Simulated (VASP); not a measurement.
# Ge (I4_1/amd) in VASP: single point with PBEsol

Aim: the single point of Ge with PBEsol.

All numbers are computed with VASP 6.6.1; they aren't measurements. Logs are shortened: lines on timing, memory, paths and dates and some standing lists are left out, and cuts for length are marked.

## 1. The cell of the first run

Symmetry: I4_1/amd, No. 141, tetragonal system. The conventional cell has a = 4.697 Å, b = 4.697 Å, c = 3.327 Å, α = 90.00°, β = 90.00°, γ = 90.00°. Ge (site symmetry -4m2) has 10 Ge at 2.49 to 3.43 Å within 3.5 Å.

## 2. Single point, PBEsol

INCAR reads:

```
PREC     = Accurate       # precision mode
ENCUT    = 520            # plane-wave cutoff, eV
EDIFF    = 1E-6           # SCF threshold, eV
ISMEAR   = 0              # smearing method
SIGMA    = 0.15           # smearing width, eV
LREAL    = False          # projectors in reciprocal space
LASPH    = True           # aspherical terms in the spheres
NELM     = 80             # most SCF steps
ALGO     = Normal         # electronic algorithm
ISIF     = 2              # what is computed and relaxed
LWAVE    = False          # write WAVECAR
LCHARG   = False          # write CHGCAR
GGA      = PS             # functional
NBANDS   = 21             # bands
```

KPOINTS reads:

```
regular mesh
0
Gamma
  26 26 26
```

POSCAR reads:

```
Ge
1.0
   -2.3483869039      2.3483869039      1.6636181024
    2.3483869039     -2.3483869039      1.6636181024
    2.3483869039      2.3483869039     -1.6636181024
Ge
2
Direct
    0.2500000000      0.7500000000      0.5000000000
    0.5000000000      0.5000000000      0.0000000000
```

Potentials or basis: VASP PAW PBE potentials, release 64 (Ge_d).

Run with:

```console
$ cat potpaw_PBE.64/Ge_d/POTCAR > POTCAR
$ mpirun -np 1 vasp_std > vasp.out
```

OUTCAR:

```text
PREC = Accurate
   ENCUT = 520
   EDIFF = 1E-6
   ISMEAR = 0
   LREAL = False
   LASPH = True
   NELM = 80
   ISIF = 2
   GGA = PS

 ion  position               nearest neighbor table
   1  0.250  0.750  0.500-   2 2.49   2 2.49   2 2.49   2 2.49
   2  0.500  0.500  0.000-   1 2.49   1 2.49   1 2.49   1 2.49

  LATTYP: Found a body centered tetragonal cell.
 ALAT       =     4.6967738078
 C/A-ratio  =     0.7084088655

  Lattice vectors:

 A1 = (  -2.3483869039,   2.3483869039,   1.6636181024)
 A2 = (   2.3483869039,  -2.3483869039,   1.6636181024)
 A3 = (   2.3483869039,   2.3483869039,  -1.6636181024)

Analysis of symmetry for initial positions (statically):
=====================================================================
 Subroutine PRICEL returns:
 Original cell was already a primitive cell.

 Routine SETGRP: Setting up the symmetry group for a
 body centered tetragonal supercell.

 Subroutine GETGRP returns: Found 16 space group operations
 (whereof  8 operations were pure point group operations)
 out of a pool of 16 trial point group operations.

The static configuration has the point symmetry D_2d.
 The point group associated with its full space group is D_4h.

Analysis of symmetry for dynamics (positions and initial velocities):
=====================================================================
 Subroutine PRICEL returns:
 Original cell was already a primitive cell.

 Routine SETGRP: Setting up the symmetry group for a
 body centered tetragonal supercell.

 Subroutine GETGRP returns: Found 16 space group operations
 (whereof  8 operations were pure point group operations)
 out of a pool of 16 trial point group operations.

The dynamic configuration has the point symmetry D_2d.
 The point group associated with its full space group is D_4h.

 Subroutine INISYM returns: Found 16 space group operations
 (whereof  8 operations are pure point group operations),
 and found     1 'primitive' translations

----------------------------------------------------------------------------------------

                                     Primitive cell

  volume of cell :      36.6989

  direct lattice vectors                    reciprocal lattice vectors
    -2.348386904  2.348386904  1.663618102     0.000000000  0.212912105  0.300549747
     2.348386904 -2.348386904  1.663618102     0.212912105  0.000000000  0.300549747
     2.348386904  2.348386904 -1.663618102     0.212912105  0.212912105  0.000000000

  length of vectors
     3.714494217  3.714494217  3.714494217     0.368322841  0.368322841  0.301103187

  position of ions in fractional coordinates (direct lattice)
     0.250000000  0.750000000  0.500000000
     0.500000000  0.500000000  0.000000000

  ion indices of the primitive-cell ions
   primitive index   ion index
                 1           1
                 2           2

----------------------------------------------------------------------------------------

 KPOINTS: regular mesh

Automatic generation of k-mesh.
 Grid dimensions read from file:
 generate k-points for:   26   26   26

 Generating k-lattice:

  Cartesian coordinates                     Fractional coordinates (reciprocal lattice)
     0.000000000  0.008188927  0.011559606     0.038461538 -0.000000000  0.000000000
     0.008188927  0.000000000  0.011559606    -0.000000000  0.038461538  0.000000000
     0.008188927  0.008188927  0.000000000     0.000000000  0.000000000  0.038461538

  Length of vectors
     0.014166263  0.014166263  0.011580892

  Shift w.r.t. Gamma in fractional coordinates (k-lattice)
     0.000000000  0.000000000  0.000000000

 Subroutine IBZKPT returns following result:
 ===========================================

 Found   1330 irreducible k-points:

 Following reciprocal coordinates:
            Coordinates               Weight
  0.000000  0.000000  0.000000      1.000000
  0.038462  0.000000 -0.000000      8.000000
  0.076923  0.000000 -0.000000      8.000000
  0.115385  0.000000 -0.000000      8.000000
  0.153846  0.000000  0.000000      8.000000
  0.192308  0.000000 -0.000000      8.000000
[... 16 lines left out ...]
  0.346154  0.038462  0.000000     16.000000
  0.384615  0.038462 -0.000000     16.000000
 [... further k-points ...]
   k-points           NKPTS =   1330   k-points in BZ     NKDIM =   1330   number of bands    NBANDS=     21
   number of dos      NEDOS =    301   number of ions     NIONS =      2
   total plane-waves  NPLWV =  21952
   dimension x,y,z NGX =    28 NGY =   28 NGZ =   28
   dimension x,y,z NGXF=    56 NGYF=   56 NGZF=   56
   ions per type =               2
   NGX,Y,Z   is equivalent  to a cutoff of  12.53, 12.53, 12.53 a.u.
   NGXF,Y,Z  is equivalent  to a cutoff of  25.06, 25.06, 25.06 a.u.
 SYSTEM =  unknown system
   PREC   = accura    normal or accurate (medium, high low for compatibility)
   ISTART =      0    job   : 0-new  1-cont  2-samecut
   ICHARG =      2    charge: 1-file 2-atom 10-const
   ISPIN  =      1    spin polarized calculation?
   LNONCOLLINEAR =      F non collinear calculations
   LSORBIT =      F    spin-orbit coupling
   LASPH  =      T    aspherical Exc in radial PAW
   ENCUT  =  520.0 eV  38.22 Ry    6.18 a.u.   6.91  6.91  6.91*2*pi/ulx,y,z
   NELM   =     80;   NELMIN=  2; NELMDL= -5     # of ELM steps
   EDIFF  = 0.1E-05   stopping-criterion for ELM
   LREAL  =      F    real-space projection
   EDIFFG = 0.1E-04   stopping-criterion for IOM
   NSW    =      0    number of steps for IOM
   IBRION =     -1    ionic relax: 0-MD 1-quasi-New 2-CG
   NFREE  =      0    steps in history (QN), initial steepest desc. (CG)
   ISIF   =      2    stress and relaxation
   ISYM   =      2    0-nonsym 1-usesym 2-fastsym
   POTIM  = 0.5000    time-step for ionic-motion
   TEBEG  =    0.0;   TEEND  =   0.0 temperature during run
   PSTRESS=    0.0 pullay stress
   NELECT =      28.0000    total number of electrons
   NUPDOWN=      -1.0000    fix difference up-down
   EMIN   =  10.00;   EMAX   =-10.00  energy-range for DOS
   EFERMI =   0.00;   METHOD = LEGACY
   ISMEAR =     0;   SIGMA  =   0.15  broadening in eV -4-tet -1-fermi 0-gaus
   EFERMI_NEDOS =   21; number of points for ismear=-14 and -15
   IALGO  =     38    algorithm
   IMIX   =      4    mixing-type and parameters
     AMIX     =   0.40;   BMIX     =  1.00
     AMIX_MAG =   1.60;   BMIX_MAG =  1.00
  volume/ion in A,a.u.               =      18.35       123.83
  Fermi-wavevector in a.u.,A,eV,Ry     =   1.495925  2.826889 30.447010  2.237792
  Thomas-Fermi vector in A             =   2.608007
   LORBIT       =      0    0 simple, 1 ext, 2 COOP (PROOUT), +10 PAW based schemes
   GGA     = PS    functional components
   LHFCALC =     F    Hartree Fock is set to
   AEXX    =    0.0000 exact exchange contribution
   IVDW    =     0    specifies the selected vdW correction
   LEPSILON=     F    determine dielectric tensor
   LRPA    =     F    only Hartree local field effects (RPA)
 non-spin polarized calculation
 Gauss-broadening in eV      SIGMA  =   0.15
  energy-cutoff  :      520.00
  volume of cell :       36.70
 maximum number of plane-waves:      1014
   NGX = 13   NGY = 13   NGZ = 13

 number of electron      27.9999989 magnetization

 Free energy of the ion-electron system (eV)
  ---------------------------------------------------
  ext. energy  EPLUGINS =         0.00000000
  ---------------------------------------------------
  free energy    TOTEN  =        -9.29871039 eV

  energy without entropy =       -9.28897842  energy(sigma->0) =       -9.29384440

 E-fermi :   6.7157     XC(G=0): -11.4664

 val. band max:        6.7155428825   @ k =  -0.1154  -0.2308   0.0385
 cond. band min:       6.7168043716   @ k =  -0.2308  -0.4615   0.1538
 fundamental gap:      0.0012614891
 Fermi energy:         6.7156675370

 k-point     1 :       0.0000    0.0000    0.0000
  band No.  band energies     occupation
      1     -18.0306      2.00000
      2     -17.9295      2.00000
      3     -17.8430      2.00000
      4     -17.8335      2.00000
      5     -17.8335      2.00000
      6     -17.8298      2.00000
[... 13 lines left out ...]
     20      16.8906      0.00000
     21      16.9288      0.00000

 k-point     2 :       0.0385    0.0000   -0.0000
  band No.  band energies     occupation
      1     -18.0301      2.00000
      2     -17.9286      2.00000
      3     -17.8443      2.00000
      4     -17.8408      2.00000
      5     -17.8334      2.00000
      6     -17.8221      2.00000
[... 13 lines left out ...]
     20      16.9055      0.00000
     21      17.1151      0.00000

 k-point     3 :       0.0769    0.0000   -0.0000
  band No.  band energies     occupation
      1     -18.0287      2.00000
      2     -17.9259      2.00000
      3     -17.8501      2.00000
      4     -17.8470      2.00000
      5     -17.8331      2.00000
      6     -17.8126      2.00000
[... 13 lines left out ...]
     20      17.0414      0.00000
     21      17.6732      0.00000

 k-point     4 :       0.1154    0.0000   -0.0000
  band No.  band energies     occupation
      1     -18.0263      2.00000
      2     -17.9216      2.00000
      3     -17.8584      2.00000
      4     -17.8513      2.00000
      5     -17.8325      2.00000
      6     -17.8029      2.00000
[... 13 lines left out ...]
     20      17.2510      0.00000
     21      18.3601      0.00000

 k-point     5 :       0.1538    0.0000    0.0000
  band No.  band energies     occupation
      1     -18.0232      2.00000
      2     -17.9160      2.00000
      3     -17.8663      2.00000
      4     -17.8561      2.00000
      5     -17.8316      2.00000
      6     -17.7942      2.00000
[... 13 lines left out ...]
     20      17.2801      0.00000
     21      18.7645      0.00000
[... 382 lines left out ...]
     20      16.3568      0.00000
     21      21.0870      0.00000

 k-point    22 :       0.3077    0.0385    0.0000
  band No.  band energies     occupation
      1     -18.0029      2.00000
      2     -17.8936      2.00000
      3     -17.8852      2.00000
      4     -17.8740      2.00000
      5     -17.8258      2.00000
      6     -17.7990      2.00000
[... 13 lines left out ...]
     20      16.3214      0.00000
     21      21.5628      0.00000

 k-point    23 :       0.3462    0.0385    0.0000
  band No.  band energies     occupation
      1     -17.9977      2.00000
      2     -17.9020      2.00000
      3     -17.8814      2.00000
      4     -17.8744      2.00000
      5     -17.8257      2.00000
      6     -17.7961      2.00000
[... 13 lines left out ...]
     20      17.1794      0.00000
     21      22.0253      0.00000

 k-point    24 :       0.3846    0.0385   -0.0000
  band No.  band energies     occupation
      1     -17.9926      2.00000
      2     -17.9106      2.00000
      3     -17.8803      2.00000
      4     -17.8722      2.00000
      5     -17.8265      2.00000
      6     -17.7917      2.00000
[... 13 lines left out ...]
     20      18.1995      0.00000
     21      22.4005      0.00000

 [... further k-points ...]

------------------------ aborting loop because EDIFF is reached ----------------------------------------

  FORCE on cell =-STRESS in cart. coord.  units (eV):
  Direction    XX          YY          ZZ          XY          YZ          ZX
  --------------------------------------------------------------------------------------
  -------------------------------------------------------------------------------------
  Total        1.9281410      1.9281410     -0.2208331      0.0000000      0.0000000      0.0000000
  in kB       84.1775810     84.1775810     -9.6409946      0.0000000      0.0000000      0.0000000
  external PRESSURE =      52.9047224 kB  Pullay stress =       0.0000000 kB

 VOLUME and BASIS-vectors are now :
 -----------------------------------------------------------------------------
  energy-cutoff  :      520.00
  volume of cell :       36.70
      direct lattice vectors                 reciprocal lattice vectors
    -2.348386904  2.348386904  1.663618102     0.000000000  0.212912105  0.300549747
     2.348386904 -2.348386904  1.663618102     0.212912105  0.000000000  0.300549747
     2.348386904  2.348386904 -1.663618102     0.212912105  0.212912105  0.000000000

 POSITION                                       TOTAL-FORCE (eV/Angst)
 -----------------------------------------------------------------------------------
      2.34839      0.00000      0.83181        -0.000000      0.000000     -0.000000
      0.00000      0.00000      1.66362         0.000000     -0.000000      0.000000
 -----------------------------------------------------------------------------------
    total drift:                                0.000000     -0.000000      0.000000

  FREE ENERGIE OF THE ION-ELECTRON SYSTEM (eV)
  ---------------------------------------------------
  free  energy   TOTEN  =        -9.2987103876 eV

  energy  without entropy=       -9.2889784178  energy(sigma->0) =       -9.29384440
```

Wall time 8.1 min (1 thread of Intel Xeon 6975P-C, shared host); peak memory 0.82 GiB.

Results:

| Property | Result |
| --- | --- |
| Free energy | -9.2987 eV |
| Pressure | 5.3 GPa |
| Band gap on the k mesh | zero (bands 14 and 15 overlap by 5.89 eV) |

Caveat: the stress differs along the axes, from -1 to 8 GPa; the PAW data sets were made with another functional, which shifts forces and pressure a little.
